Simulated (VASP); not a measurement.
# Cu30CO2 in VASP: single point with PBE

Aim: the single point of Cu30CO2 with PBE.

Everything below comes from runs of VASP 6.6.1. Logs are shortened: lines on timing, memory, paths and dates and some standing lists are left out, and cuts for length are marked.

## (1) The cell of the first run

The cell holds a slab with vacuum, 33 atoms: a = 7.230 Å, b = 7.669 Å, c = 22.112 Å, α = 90.00°, β = 90.00°, γ = 90.00°.

## (2) Single point, PBE

INCAR

```
SYSTEM = Cu30CO2
PREC = Accurate
ENCUT = 520
EDIFF = 1E-7
ISMEAR = 0
SIGMA = 0.1
LREAL = Auto
LASPH = .TRUE.
NELM = 80
ALGO = Normal
ISIF = 2
LWAVE = .FALSE.
LCHARG = .TRUE.
LDIPOL = .TRUE.
IDIPOL = 3
DIPOL = 0.5 0.5 0.525
GGA = PE
LELF = .TRUE.
LVHAR = .TRUE.
LVACPOTAV = .TRUE.
NBANDS = 195
LUSENCCL = .FALSE.
```

KPOINTS

```
Automatic mesh
0
G
  4 4 1
  0 0 0
```

POSCAR

```
Cu30CO2
1.0
    7.2300000000      0.0000000000      0.0000000000
    0.0000000000      7.6685730420      0.0000000000
    0.0000000000      0.0000000000     22.1123820280
Cu C O
30 1 2
Direct
    0.0000000000      0.0000000000      0.3844000158
    0.5000000000      0.0000000000      0.3844000158
    0.0000000000      0.3333333333      0.3844000158
    0.5000000000      0.3333333333      0.3844000158
    0.0000000000      0.6666666667      0.3844000158
    0.5000000000      0.6666666667      0.3844000158
    0.2500000000      0.1666666667      0.4422000079
    0.7500000000      0.1666666667      0.4422000079
    0.2500000000      0.5000000000      0.4422000079
    0.7500000000      0.5000000000      0.4422000079
    0.2500000000      0.8333333333      0.4422000079
    0.7500000000      0.8333333333      0.4422000079
    0.0000033859     -0.0000134886      0.4997119180
    0.5000010933     -0.0000300303      0.4996310375
    0.0000064554      0.3333177010      0.4995900002
    0.4999976485      0.3333594079      0.4996310341
    0.0000071235      0.6666788851      0.4996623303
    0.4999976289      0.6666469601      0.4996333181
    0.2500972713      0.1666122228      0.5601231282
    0.7499036652      0.1666052298      0.5601245812
    0.2499761382      0.5000088226      0.5601920431
    0.7500254680      0.5000130077      0.5601784858
    0.2500167537      0.8333316997      0.5601295487
    0.7499906451      0.8333342008      0.5601365669
    0.0000099059      0.0000178556      0.6126010924
    0.4999978681     -0.0000339457      0.6124960026
   -0.0000018677      0.3333297774      0.6124822924
    0.5000012395      0.3333528341      0.6124643173
    0.0000069279      0.6665928573      0.6125729176
    0.4999990912      0.6666253584      0.6124652050
    0.0282187787      0.5024118432      0.7734989243
    0.0286756218      0.3502352093      0.7776448658
    0.0277298921      0.6546540817      0.7694212671
```

Potentials or basis: VASP PAW PBE potentials, release 64 (Cu, C, O).

The run is started by

```sh
$ cat potpaw_PBE.64/Cu/POTCAR potpaw_PBE.64/C/POTCAR potpaw_PBE.64/O/POTCAR > POTCAR
$ mpirun -np 1 vasp_std > vasp.out
```

OUTCAR:

```text
SYSTEM = Cu30CO2
   PREC = Accurate
   ENCUT = 520
   EDIFF = 1E-7
   ISMEAR = 0
   LREAL = Auto
   LASPH = .TRUE.
   NELM = 80
   ISIF = 2
   GGA = PE

 ion  position               nearest neighbor table
   1  0.000  0.000  0.384-  13 2.55   5 2.56   3 2.56   8 2.56  11 2.56  12 2.56   7 2.56
   2  0.500  0.000  0.384-  14 2.55   6 2.56   4 2.56   8 2.56  11 2.56  12 2.56   7 2.56
   3  0.000  0.333  0.384-  15 2.55   8 2.56   7 2.56   1 2.56  10 2.56   9 2.56   5 2.56
   4  0.500  0.333  0.384-  16 2.55   8 2.56   7 2.56   2 2.56  10 2.56   9 2.56   6 2.56
   5  0.000  0.667  0.384-  17 2.55  12 2.56  11 2.56   1 2.56  10 2.56   9 2.56   3 2.56
   6  0.500  0.667  0.384-  18 2.55  12 2.56  11 2.56   2 2.56  10 2.56   9 2.56   4 2.56
   7  0.250  0.167  0.442-  15 2.55  16 2.55  14 2.55  13 2.55   3 2.56   4 2.56   9 2.56   2 2.56
                             1 2.56  11 2.56  19 2.61
   8  0.750  0.167  0.442-  15 2.55  14 2.55  16 2.55  13 2.55   3 2.56   4 2.56  10 2.56   2 2.56
                             1 2.56  12 2.56  20 2.61
   9  0.250  0.500  0.442-  15 2.55  16 2.55  18 2.55  17 2.55   7 2.56  11 2.56   5 2.56   6 2.56
                             3 2.56   4 2.56  21 2.61
  10  0.750  0.500  0.442-  15 2.55  16 2.55  18 2.55  17 2.55   8 2.56  12 2.56   5 2.56   6 2.56
                             3 2.56   4 2.56  22 2.61
  11  0.250  0.833  0.442-  14 2.55  18 2.55  17 2.55  13 2.55   5 2.56   6 2.56   9 2.56   2 2.56
                             1 2.56   7 2.56  23 2.61
  12  0.750  0.833  0.442-  14 2.55  18 2.55  17 2.55  13 2.55   5 2.56   6 2.56  10 2.56   2 2.56
[... 16 lines left out ...]
                            16 2.59  15 2.59   8 2.61
  21  0.250  0.500  0.560-  30 2.50  28 2.50  27 2.50  29 2.50  23 2.56  19 2.56  17 2.59  18 2.59
                            16 2.59  15 2.59   9 2.61
  22  0.750  0.500  0.560-  30 2.50  28 2.50  27 2.50  29 2.50  24 2.56  20 2.56  17 2.59  18 2.59
                            16 2.59  15 2.59  10 2.61
  23  0.250  0.833  0.560-  30 2.50  26 2.50  29 2.50  25 2.50  19 2.56  21 2.56  13 2.59  17 2.59
                            14 2.59  18 2.59  11 2.61
  24  0.750  0.833  0.560-  30 2.50  26 2.50  29 2.50  25 2.50  20 2.56  22 2.56  13 2.59  17 2.59
                            14 2.59  18 2.59  12 2.61
  25  0.000  0.000  0.613-  13 2.50  24 2.50  23 2.50  19 2.50  20 2.50  27 2.56  29 2.56
  26  0.500  1.000  0.612-  14 2.50  20 2.50  19 2.50  24 2.50  23 2.50  30 2.56  28 2.56
  27  1.000  0.333  0.612-  15 2.50  21 2.50  22 2.50  20 2.50  19 2.50  29 2.56  25 2.56
  28  0.500  0.333  0.612-  16 2.50  21 2.50  22 2.50  19 2.50  20 2.50  30 2.56  26 2.56
  29  0.000  0.667  0.613-  17 2.50  21 2.50  22 2.50  24 2.50  23 2.50  27 2.56  25 2.56
  30  0.500  0.667  0.612-  18 2.49  21 2.50  22 2.50  24 2.50  23 2.50  28 2.56  26 2.56
  31  0.028  0.502  0.773-  32 1.17  33 1.17
  32  0.029  0.350  0.778-  31 1.17
  33  0.028  0.655  0.769-  31 1.17

  LATTYP: Found a simple orthorhombic cell.
 ALAT       =     7.2300000000
 B/A-ratio  =     1.0606601718
 C/A-ratio  =     3.0584207508

  Lattice vectors:

 A1 = (   7.2300000000,   0.0000000000,   0.0000000000)
 A2 = (   0.0000000000,   7.6685730420,   0.0000000000)
 A3 = (   0.0000000000,   0.0000000000,  22.1123820280)

Analysis of symmetry for initial positions (statically):
=====================================================================
 Subroutine PRICEL returns:
 Original cell was already a primitive cell.

 Routine SETGRP: Setting up the symmetry group for a
 simple orthorhombic supercell.

 Subroutine GETGRP returns: Found  1 space group operations
 (whereof  1 operations were pure point group operations)
 out of a pool of  8 trial point group operations.

The static configuration has the point symmetry C_1 .

Analysis of symmetry for dynamics (positions and initial velocities):
=====================================================================
 Subroutine PRICEL returns:
 Original cell was already a primitive cell.

 Routine SETGRP: Setting up the symmetry group for a
 simple orthorhombic supercell.

 Subroutine GETGRP returns: Found  1 space group operations
 (whereof  1 operations were pure point group operations)
 out of a pool of  8 trial point group operations.

The dynamic configuration has the point symmetry C_1 .

 Subroutine INISYM returns: Found  1 space group operations
 (whereof  1 operations are pure point group operations),
 and found     1 'primitive' translations

----------------------------------------------------------------------------------------

                                     Primitive cell

  volume of cell :    1225.9941

  direct lattice vectors                    reciprocal lattice vectors
     7.230000000  0.000000000  0.000000000     0.138312586  0.000000000  0.000000000
     0.000000000  7.668573042  0.000000000     0.000000000  0.130402357  0.000000000
     0.000000000  0.000000000 22.112382028     0.000000000  0.000000000  0.045223531

  length of vectors
     7.230000000  7.668573042 22.112382028     0.138312586  0.130402357  0.045223531

[... 81 lines left out ...]
  Cartesian coordinates                     Fractional coordinates (reciprocal lattice)
     0.034578147  0.000000000  0.000000000     0.250000000  0.000000000  0.000000000
     0.000000000  0.032600589  0.000000000     0.000000000  0.250000000  0.000000000
     0.000000000  0.000000000  0.045223531     0.000000000  0.000000000  1.000000000

  Length of vectors
     0.034578147  0.032600589  0.045223531

  Shift w.r.t. Gamma in fractional coordinates (k-lattice)
     0.000000000  0.000000000  0.000000000

 Subroutine IBZKPT returns following result:
 ===========================================

 Found     10 irreducible k-points:

 Following reciprocal coordinates:
            Coordinates               Weight
  0.000000  0.000000  0.000000      1.000000
  0.250000  0.000000  0.000000      2.000000
  0.500000  0.000000  0.000000      1.000000
  0.000000  0.250000  0.000000      2.000000
  0.250000  0.250000  0.000000      2.000000
  0.250000 -0.250000  0.000000      2.000000
  0.500000  0.250000  0.000000      2.000000
  0.000000  0.500000  0.000000      1.000000
  0.250000  0.500000  0.000000      2.000000
  0.500000  0.500000  0.000000      1.000000
   k-points           NKPTS =     10   k-points in BZ     NKDIM =     10   number of bands    NBANDS=    195
   number of dos      NEDOS =    301   number of ions     NIONS =     33
   total plane-waves  NPLWV = 544320
   dimension x,y,z NGX =    54 NGY =   60 NGZ =  168
   dimension x,y,z NGXF=   108 NGYF=  120 NGZF=  336
   ions per type =              30   1   2
   NGX,Y,Z   is equivalent  to a cutoff of  12.42, 13.01, 12.63 a.u.
   NGXF,Y,Z  is equivalent  to a cutoff of  24.83, 26.01, 25.26 a.u.
 SYSTEM =  Cu30CO2
   PREC   = accura    normal or accurate (medium, high low for compatibility)
   ISTART =      0    job   : 0-new  1-cont  2-samecut
   ICHARG =      2    charge: 1-file 2-atom 10-const
   ISPIN  =      1    spin polarized calculation?
   LNONCOLLINEAR =      F non collinear calculations
   LSORBIT =      F    spin-orbit coupling
   LASPH  =      T    aspherical Exc in radial PAW
   ENCUT  =  520.0 eV  38.22 Ry    6.18 a.u.  13.44 14.26 41.11*2*pi/ulx,y,z
   NELM   =     80;   NELMIN=  2; NELMDL= -5     # of ELM steps
   EDIFF  = 0.1E-06   stopping-criterion for ELM
   LREAL  =      T    real-space projection
   EDIFFG = 0.1E-05   stopping-criterion for IOM
   NSW    =      0    number of steps for IOM
   IBRION =     -1    ionic relax: 0-MD 1-quasi-New 2-CG
   NFREE  =      0    steps in history (QN), initial steepest desc. (CG)
   ISIF   =      2    stress and relaxation
   ISYM   =      2    0-nonsym 1-usesym 2-fastsym
   POTIM  = 0.5000    time-step for ionic-motion
   TEBEG  =    0.0;   TEEND  =   0.0 temperature during run
   PSTRESS=    0.0 pullay stress
   NELECT =     346.0000    total number of electrons
   NUPDOWN=      -1.0000    fix difference up-down
   EMIN   =  10.00;   EMAX   =-10.00  energy-range for DOS
   EFERMI =   0.00;   METHOD = LEGACY
   ISMEAR =     0;   SIGMA  =   0.10  broadening in eV -4-tet -1-fermi 0-gaus
   EFERMI_NEDOS =   21; number of points for ismear=-14 and -15
   IALGO  =     38    algorithm
   IMIX   =      4    mixing-type and parameters
     AMIX     =   0.40;   BMIX     =  1.00
     AMIX_MAG =   1.60;   BMIX_MAG =  1.00
  volume/ion in A,a.u.               =      37.15       250.71
  Fermi-wavevector in a.u.,A,eV,Ry     =   1.073835  2.029253 15.689161  1.153121
  Thomas-Fermi vector in A             =   2.209645
   LORBIT       =      0    0 simple, 1 ext, 2 COOP (PROOUT), +10 PAW based schemes
   GGA     = PE    functional components
   LHFCALC =     F    Hartree Fock is set to
   AEXX    =    0.0000 exact exchange contribution
   IVDW    =     0    specifies the selected vdW correction
   LEPSILON=     F    determine dielectric tensor
   LRPA    =     F    only Hartree local field effects (RPA)
 non-spin polarized calculation
 Gauss-broadening in eV      SIGMA  =   0.10
  energy-cutoff  :      520.00
  volume of cell :     1225.99
 maximum number of plane-waves:     33101
 NGX is ok and might be reduce to    54

 dipolmoment           0.000000      0.000000     -0.002129 electrons x Angstroem

 number of electron     346.0000006 magnetization

 dipolmoment           0.000000      0.000000      0.004998 electrons x Angstroem

 Free energy of the ion-electron system (eV)
  ---------------------------------------------------
  ext. energy  EPLUGINS =         0.00000000
  ---------------------------------------------------
  free energy    TOTEN  =      -124.07855155 eV

  energy without entropy =     -124.01678622  energy(sigma->0) =     -124.04766888

 E-fermi :  -0.6279     XC(G=0):  -4.9271

 val. band max:       -0.6838183157   @ k =   0.2500   0.5000   0.0000
 cond. band min:      -0.6240909692   @ k =   0.0000   0.5000   0.0000
 fundamental gap:      0.0597273465
 Fermi energy:        -0.6278805092

 k-point     1 :       0.0000    0.0000    0.0000
  band No.  band energies     occupation
      1     -25.5450      2.00000
      2     -24.5360      2.00000
      3     -10.0852      2.00000
      4      -9.2209      2.00000
      5      -9.0314      2.00000
      6      -9.0060      2.00000
[... 1869 lines left out ...]
    184       1.1127      0.00000
    185       1.1352      0.00000
 [bands above 185 left out]

------------------------ aborting loop because EDIFF is reached ----------------------------------------

  FORCE on cell =-STRESS in cart. coord.  units (eV):
  Direction    XX          YY          ZZ          XY          YZ          ZX
  --------------------------------------------------------------------------------------
  -------------------------------------------------------------------------------------
  Total       -7.4707194     -5.6764600     -2.1255817     -0.0050318     -0.1089855     -0.0016250
  in kB       -9.7630299     -7.4182213     -2.7777938     -0.0065757     -0.1424265     -0.0021236
  external PRESSURE =      -6.6530150 kB  Pullay stress =       0.0000000 kB

 VOLUME and BASIS-vectors are now :
 -----------------------------------------------------------------------------
  energy-cutoff  :      520.00
  volume of cell :     1225.99
      direct lattice vectors                 reciprocal lattice vectors
     7.230000000  0.000000000  0.000000000     0.138312586  0.000000000  0.000000000
     0.000000000  7.668573042  0.000000000     0.000000000  0.130402357  0.000000000
     0.000000000  0.000000000 22.112382028     0.000000000  0.000000000  0.045223531

 POSITION                                       TOTAL-FORCE (eV/Angst)
 -----------------------------------------------------------------------------------
      0.00000      0.00000      8.50000        -0.000008      0.000298      0.336501
      3.61500      0.00000      8.50000        -0.000013      0.000148      0.332064
      0.00000      2.55619      8.50000         0.000024     -0.000390      0.329772
      3.61500      2.55619      8.50000        -0.000073      0.000046      0.332125
      0.00000      5.11238      8.50000        -0.000010      0.001676      0.333445
      3.61500      5.11238      8.50000        -0.000044      0.001400      0.332026
[... 25 lines left out ...]
      0.20732      2.68580     17.19558         0.003162     -0.639698      0.051710
      0.20049      5.02026     17.01374        -0.002755      0.638225     -0.048337
 -----------------------------------------------------------------------------------
    total drift:                                0.000414     -0.017354      0.001968

  FREE ENERGIE OF THE ION-ELECTRON SYSTEM (eV)
  ---------------------------------------------------
  free  energy   TOTEN  =      -124.0785515531 eV

  energy  without entropy=     -124.0167862162  energy(sigma->0) =     -124.04766888

 vacuum level on the upper side and lower side of the slab         3.646         3.630
```

It took 15 min on 1 × NVIDIA H100 80GB with 1 thread of AMD EPYC 7R13 (Zen 3), shared host; peak memory 2.8 GiB.

Results:

```yaml
Free_energy: -124.0786 eV
Largest_force: 0.642 eV/Å
Band_gap_on_the_k_mesh: zero (bands 173 and 174 overlap by 0.39 eV)
```

Forces on the atoms (eV/Å):
```
Cu   0.000  0.000  0.337
Cu   0.000  0.000  0.332
Cu   0.000  0.000  0.330
Cu   0.000  0.000  0.332
Cu   0.000  0.002  0.333
Cu   0.000  0.001  0.332
Cu  -0.001 -0.001 -0.360
Cu   0.001 -0.001 -0.359
Cu   0.000  0.001 -0.356
Cu   0.000  0.001 -0.356
Cu  -0.002  0.001 -0.360
Cu   0.002  0.001 -0.360
Cu   0.000  0.001 -0.008
Cu   0.000  0.001 -0.012
Cu   0.000 -0.001 -0.007
Cu   0.000  0.000 -0.013
Cu   0.000  0.002 -0.010
Cu   0.000  0.001 -0.013
Cu  -0.006  0.000  0.000
Cu   0.006  0.000  0.001
Cu  -0.002 -0.001  0.000
Cu   0.003 -0.001  0.001
Cu  -0.003  0.003  0.000
Cu   0.004  0.002  0.001
Cu   0.000  0.002  0.034
Cu   0.000  0.000  0.040
Cu  -0.001 -0.006  0.029
Cu   0.000  0.001  0.040
Cu  -0.001  0.005  0.036
Cu   0.000  0.001  0.040
C    0.000 -0.013 -0.008
O    0.003 -0.640  0.052
O   -0.003  0.638 -0.048
```

With open d or f shells a metallic result of PBE can be an artefact of self-interaction; +U or a hybrid may open a gap.

The gap in the log of VASP goes by the Fermi energy; the results here count the filled bands.